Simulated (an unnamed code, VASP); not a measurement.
# One calculation of Sr, two programs

```xyz
2
Lattice="3.9652 0.0000 0.0000 -1.9826 3.4340 0.0000 0.0000 0.0000 6.4860" Properties=species:S:1:pos:R:3 pbc="T T T"
Sr    0.0000    2.2893    1.6215
Sr    1.9826    1.1447    4.8645
```

Change from the starting cell: strain -0.080 along x and y, -0.080 along z, atoms carried along.

Alike in both runs: task single point; functional PBEsol; k mesh 12 × 12 × 8; occupations gaussian, width 0.15 eV; no spin polarisation.

|  | VASP | unnamed code |
| --- | --- | --- |
| version | VASP 6.6.1 | unnamed code |
| potentials or method | VASP PAW PBE potentials, release 64 (Sr_sv) | scalar-relativistic, plane waves, PAW |
| plane-wave cutoff (eV) | 520 | 420 |
| valence electrons in the cell | 20 | 20 |

The unnamed code gave:

- gap on the k mesh at the Fermi level (eV): none
- pressure (GPa): 2.6
- traceless stress, the component that is largest in VASP (GPa): 0.22

**Question.** Which values does VASP return?

**Answer.** gap on the k mesh at the Fermi level (eV): none; pressure (GPa): 2.7; traceless stress, the component that is largest in VASP (GPa): 0.22.

VASP's potentials were made for PBE, not for PBEsol. A gap of «none» marks a metal or a gap that the smearing closes.

Time and hardware:

|  | VASP | unnamed code |
| --- | --- | --- |
| wall time | not given | 6.9 s |
| run on | 1 core | 1 thread |
| processor | Intel Xeon 8259CL | Arm Neoverse V1 |
| launch command | `mpirun -np 1 vasp_std > vasp.out` | `dft run input.yaml --threads 1 --pin off --max-ram 2560MiB --backend cpu --events-out ev --progress --plain --runs-dir out` |

Each run was timed once on a host shared with other jobs, which can slow it. A time includes anything else that the run computed. The unnamed code was a development build.
